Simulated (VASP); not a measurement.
# Sn (Fd-3m) in VASP: single point with PBE+D3(BJ)

Aim: the single point of Sn with PBE+D3(BJ).

All numbers are computed with VASP 6.6.1; they aren't measurements. Logs are shortened: lines on timing, memory, paths and dates and some standing lists are left out, and cuts for length are marked.

### Step 1. The cell of the first run

Symmetry: Fd-3m, No. 227, cubic system. The conventional cell has a = 6.491 Å, b = 6.491 Å, c = 6.491 Å, α = 90.00°, β = 90.00°, γ = 90.00°. Within 3.7 Å of Sn (site symmetry -43m) lie 4 Sn at 2.81 Å.

This isn't the form of Sn at room conditions, which is tetragonal (white tin).

### Step 2. Single point, PBE+D3(BJ)

INCAR reads:

```
ALGO = Normal
EDIFF = 1E-6
ENCUT = 500
GGA = PE
GGA_COMPAT = False
ISIF = 2
ISMEAR = 0
IVDW = 12
LASPH = True
LCHARG = False
LREAL = False
LWAVE = False
NBANDS = 21
NELM = 120
PREC = Accurate
SIGMA = 0.1
```

KPOINTS reads:

```
k-points
0
Gamma
  6 6 6
```

POSCAR reads:

```
Sn
1.0
    0.0000000000      3.2456000000      3.2456000000
    3.2456000000      0.0000000000      3.2456000000
    3.2456000000      3.2456000000      0.0000000000
Sn
2
Direct
    0.5000000000      0.5000000000      0.5000000000
    0.7500000000      0.7500000000      0.7500000000
```

Potentials or basis: VASP PAW PBE potentials, release 64 (Sn_d).

On the command line:

```sh
> cat potpaw_PBE.64/Sn_d/POTCAR > POTCAR
> mpirun -np 1 vasp_std > vasp.out
```

OUTCAR:

```text
EDIFF = 1E-6
   ENCUT = 500
   GGA = PE
   ISIF = 2
   ISMEAR = 0
   IVDW = 12
   LASPH = True
   LREAL = False
   NELM = 120
   PREC = Accurate
 IVDW          = 12

 ion  position               nearest neighbor table
   1  0.500  0.500  0.500-   2 2.81   2 2.81   2 2.81   2 2.81
   2  0.750  0.750  0.750-   1 2.81   1 2.81   1 2.81   1 2.81

  LATTYP: Found a face centered cubic cell.
 ALAT       =     6.4912000000

  Lattice vectors:

 A1 = (   0.0000000000,   3.2456000000,   3.2456000000)
 A2 = (   3.2456000000,   0.0000000000,   3.2456000000)
 A3 = (   3.2456000000,   3.2456000000,   0.0000000000)

Analysis of symmetry for initial positions (statically):
=====================================================================
 Subroutine PRICEL returns:
 Original cell was already a primitive cell.

 Routine SETGRP: Setting up the symmetry group for a
 face centered cubic supercell.

 Subroutine GETGRP returns: Found 48 space group operations
 (whereof 24 operations were pure point group operations)
 out of a pool of 48 trial point group operations.

The static configuration has the point symmetry T_d .
 The point group associated with its full space group is O_h .

Analysis of symmetry for dynamics (positions and initial velocities):
=====================================================================
 Subroutine PRICEL returns:
 Original cell was already a primitive cell.

 Routine SETGRP: Setting up the symmetry group for a
 face centered cubic supercell.

 Subroutine GETGRP returns: Found 48 space group operations
 (whereof 24 operations were pure point group operations)
 out of a pool of 48 trial point group operations.

The dynamic configuration has the point symmetry T_d .
 The point group associated with its full space group is O_h .

 Subroutine INISYM returns: Found 48 space group operations
 (whereof 24 operations are pure point group operations),
 and found     1 'primitive' translations

----------------------------------------------------------------------------------------

                                     Primitive cell

  volume of cell :      68.3778

  direct lattice vectors                    reciprocal lattice vectors
     0.000000000  3.245600000  3.245600000    -0.154054720  0.154054720  0.154054720
     3.245600000  0.000000000  3.245600000     0.154054720 -0.154054720  0.154054720
     3.245600000  3.245600000  0.000000000     0.154054720  0.154054720 -0.154054720
[... 71 lines left out ...]
   LSORBIT =      F    spin-orbit coupling
   LASPH  =      T    aspherical Exc in radial PAW
   ENCUT  =  500.0 eV  36.75 Ry    6.06 a.u.   8.37  8.37  8.37*2*pi/ulx,y,z
   NELM   =    120;   NELMIN=  2; NELMDL= -5     # of ELM steps
   EDIFF  = 0.1E-05   stopping-criterion for ELM
   LREAL  =      F    real-space projection
   EDIFFG = 0.1E-04   stopping-criterion for IOM
   NSW    =      0    number of steps for IOM
   IBRION =     -1    ionic relax: 0-MD 1-quasi-New 2-CG
   NFREE  =      0    steps in history (QN), initial steepest desc. (CG)
   ISIF   =      2    stress and relaxation
   ISYM   =      2    0-nonsym 1-usesym 2-fastsym
   POTIM  = 0.5000    time-step for ionic-motion
   TEBEG  =    0.0;   TEEND  =   0.0 temperature during run
   PSTRESS=    0.0 pullay stress
   NELECT =      28.0000    total number of electrons
   NUPDOWN=      -1.0000    fix difference up-down
   EMIN   =  10.00;   EMAX   =-10.00  energy-range for DOS
   EFERMI =   0.00;   METHOD = LEGACY
   ISMEAR =     0;   SIGMA  =   0.10  broadening in eV -4-tet -1-fermi 0-gaus
   EFERMI_NEDOS =   21; number of points for ismear=-14 and -15
   IALGO  =     38    algorithm
   IMIX   =      4    mixing-type and parameters
     AMIX     =   0.40;   BMIX     =  1.00
     AMIX_MAG =   1.60;   BMIX_MAG =  1.00
  volume/ion in A,a.u.               =      34.19       230.72
  Fermi-wavevector in a.u.,A,eV,Ry     =   1.215689  2.297319 20.108049  1.477900
  Thomas-Fermi vector in A             =   2.351068
   LORBIT       =      0    0 simple, 1 ext, 2 COOP (PROOUT), +10 PAW based schemes
   GGA     = PE    functional components
   LHFCALC =     F    Hartree Fock is set to
   AEXX    =    0.0000 exact exchange contribution
   IVDW    =    12    specifies the selected vdW correction
   LEPSILON=     F    determine dielectric tensor
   LRPA    =     F    only Hartree local field effects (RPA)
 non-spin polarized calculation
 Gauss-broadening in eV      SIGMA  =   0.10
  energy-cutoff  :      500.00
  volume of cell :       68.38
 maximum number of plane-waves:      1807
 NGX is ok and might be reduce to    36

 number of electron      28.0000001 magnetization

 Free energy of the ion-electron system (eV)
  ---------------------------------------------------
  ext. energy  EPLUGINS =         0.00000000
  ---------------------------------------------------
  free energy    TOTEN  =        -7.60992572 eV

  energy without entropy =       -7.60855826  energy(sigma->0) =       -7.60924199

 E-fermi :   5.6208     XC(G=0):  -8.8668

 val. band max:        5.2829361735   @ k =   0.1667   0.0000   0.0000
 cond. band min:       5.6316890448   @ k =   0.5000   0.0000   0.0000
 fundamental gap:      0.3487528713
 Fermi energy:         5.6207825348

 k-point     1 :       0.0000    0.0000    0.0000
  band No.  band energies     occupation
      1     -16.0398      2.00000
      2     -16.0398      2.00000
      3     -16.0398      2.00000
      4     -15.9805      2.00000
      5     -15.9805      2.00000
      6     -15.6720      2.00000
[... 373 lines left out ...]
     20      14.7000      0.00000
     21      15.8782      0.00000

------------------------ aborting loop because EDIFF is reached ----------------------------------------

 Edisp (eV)   -0.61406

 E8    (eV) :    -0.2974

  FORCE on cell =-STRESS in cart. coord.  units (eV):
  Direction    XX          YY          ZZ          XY          YZ          ZX
  --------------------------------------------------------------------------------------
  -------------------------------------------------------------------------------------
  Total       0.70597     0.70597     0.70597    -0.00000     0.00000    -0.00000
  in kB      16.54187    16.54187    16.54187    -0.00000     0.00000    -0.00000
  external pressure =       16.54 kB  Pullay stress =        0.00 kB

 VOLUME and BASIS-vectors are now :
 -----------------------------------------------------------------------------
  energy-cutoff  :      500.00
  volume of cell :       68.38
      direct lattice vectors                 reciprocal lattice vectors
     0.000000000  3.245600000  3.245600000    -0.154054720  0.154054720  0.154054720
     3.245600000  0.000000000  3.245600000     0.154054720 -0.154054720  0.154054720
     3.245600000  3.245600000  0.000000000     0.154054720  0.154054720 -0.154054720

 POSITION                                       TOTAL-FORCE (eV/Angst)
 -----------------------------------------------------------------------------------
      3.24560      3.24560      3.24560        -0.000000      0.000000      0.000000
      4.86840      4.86840      4.86840         0.000000     -0.000000     -0.000000
 -----------------------------------------------------------------------------------
    total drift:                                0.000000      0.000000      0.000000

  FREE ENERGIE OF THE ION-ELECTRON SYSTEM (eV)
  ---------------------------------------------------
  free  energy   TOTEN  =        -8.2239864830 eV

  energy  without entropy=       -8.2226190216  energy(sigma->0) =       -8.22330275
```

OSZICAR:

```text
N       E                     dE             d eps       ncg     rms          rms(c)
DAV:   1     0.226740572121E+03    0.22674E+03   -0.14608E+04   682   0.190E+03
DAV:   2     0.172317324080E+02   -0.20951E+03   -0.20528E+03   682   0.438E+02
DAV:   3    -0.685408009584E+01   -0.24086E+02   -0.23947E+02   772   0.139E+02
DAV:   4    -0.764447822031E+01   -0.79040E+00   -0.79003E+00   757   0.286E+01
DAV:   5    -0.767200392414E+01   -0.27526E-01   -0.27525E-01   988   0.513E+00    0.323E+00
DAV:   6    -0.762804893516E+01    0.43955E-01   -0.26280E-02   913   0.200E+00    0.190E+00
DAV:   7    -0.760755458391E+01    0.20494E-01   -0.46951E-02   712   0.221E+00    0.165E-01
DAV:   8    -0.760953004400E+01   -0.19755E-02   -0.61584E-03   757   0.876E-01    0.480E-02
DAV:   9    -0.760989817962E+01   -0.36814E-03   -0.49761E-04   764   0.183E-01    0.140E-02
DAV:  10    -0.760992124445E+01   -0.23065E-04   -0.40037E-05   888   0.434E-02    0.571E-03
DAV:  11    -0.760992594391E+01   -0.46995E-05   -0.73297E-06   594   0.228E-02    0.124E-03
DAV:  12    -0.760992572263E+01    0.22128E-06   -0.48335E-07   568   0.101E-02
   1 F= -.82239865E+01 E0= -.82233028E+01  d E =-.136746E-02
```

Wall time 18 s (1 thread of Intel Xeon 8481C, shared host); peak memory 0.21 GiB.

Results:

- Free energy: -8.2240 eV
- Pressure: 1.7 GPa
- Band gap on the k mesh: zero (bands 14 and 15 overlap by 0.09 eV)
- Dispersion energy per atom: -0.307 eV

Levels at points of the mesh, in eV from the Fermi level:
```tsv
k point	band 10	band 11	band 12	band 13	band 14	band 15	band 16	band 17	band 18	band 19
(0.00, 0.00, 0.00)	-21.28	-10.58	-0.62	0.11	0.11	0.11	2.18	2.18	2.18	5.04
(0.50, 0.00, 0.00)	-21.24	-8.96	-6.27	-1.10	-1.10	0.01	3.25	3.25	5.67	8.54
(0.50, 0.50, 0.00)	-21.22	-7.49	-7.49	-2.44	-2.44	0.84	0.84	7.74	7.74	9.33
```

Caveat: spin-orbit coupling is left out, which moves the levels of the heavy elements.

The gap in the log of VASP goes by the Fermi energy; the results here count the filled bands.